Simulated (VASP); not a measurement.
Runs of VASP 6.6.1 on Cs2BeSe2. The structure is that of space group P6/mmm (No. 191), or close to it. The cells are those of the table. The cell was generated, and may not be a known phase.

| task | cell | k mesh | cutoff (eV) | gap on the mesh (eV) | pressure (GPa) | relaxed volume (Å³/atom) |
| --- | --- | --- | --- | --- | --- | --- |
| single point | a = 5.800, b = 5.800, c = 6.649 Å, angles 90.0, 90.0, 120.0°, 5 atoms | 3 × 3 × 4 | 520 | none | (a) | - |
| relaxation of cell and atoms | relaxed from a = 6.536, b = 6.536, c = 5.392 Å, angles 90.0, 90.0, 120.0°, 5 atoms | 3 × 3 × 4 | 600 | none | 0.1 | 38.84 |
| single point | a = 5.729, b = 5.729, c = 6.702 Å, angles 90.0, 90.0, 120.0°, 5 atoms | 9 × 9 × 6 | 520 | none | 0.1 | - |
| single point | a = 6.536, b = 6.536, c = 5.392 Å, angles 90.0, 90.0, 120.0°, 5 atoms | 3 × 3 × 4 | 520 | none | 8.0 | - |
| relaxation of cell and atoms | relaxed from a = 5.800, b = 5.800, c = 6.649 Å, angles 90.0, 90.0, 120.0°, 5 atoms | 9 × 9 × 6 | 600 | none | 0.0 | 38.24 |

Alike in all rows: level PBE; potentials or basis VASP PAW PBE potentials, release 64 (Cs_sv, Be, Se); no spin polarisation; smearing gaussian 0.1 eV.

Problem. Fill in the values left out.

Solution. (a) 0.2.

Caveats: some runs use coarse meshes; spin-orbit coupling is left out, which moves the levels of the heavy elements; a cell axis changed by over 15 % at a fixed basis, so the end point is rough (at least some runs).

A k mesh can miss the band edges, and the runs leave out spin-orbit coupling on Cs, Se.

A gap of «none» marks levels without a gap at the run's occupations.

Wall time of the runs with 5 atoms in the input: PBE single point (3 runs), 30 s to 2.5 min each; PBE cell relaxation (2 runs), 8 to 9.9 min each. They ran on one MPI rank of Intel Xeon 6975P-C (Granite Rapids) or Intel Xeon Platinum 8259CL (Skylake/Cascade Lake). Launch command: `mpirun -np 1 vasp_std > vasp.out`. This isn't a like-for-like benchmark. The hosts were shared with other jobs.
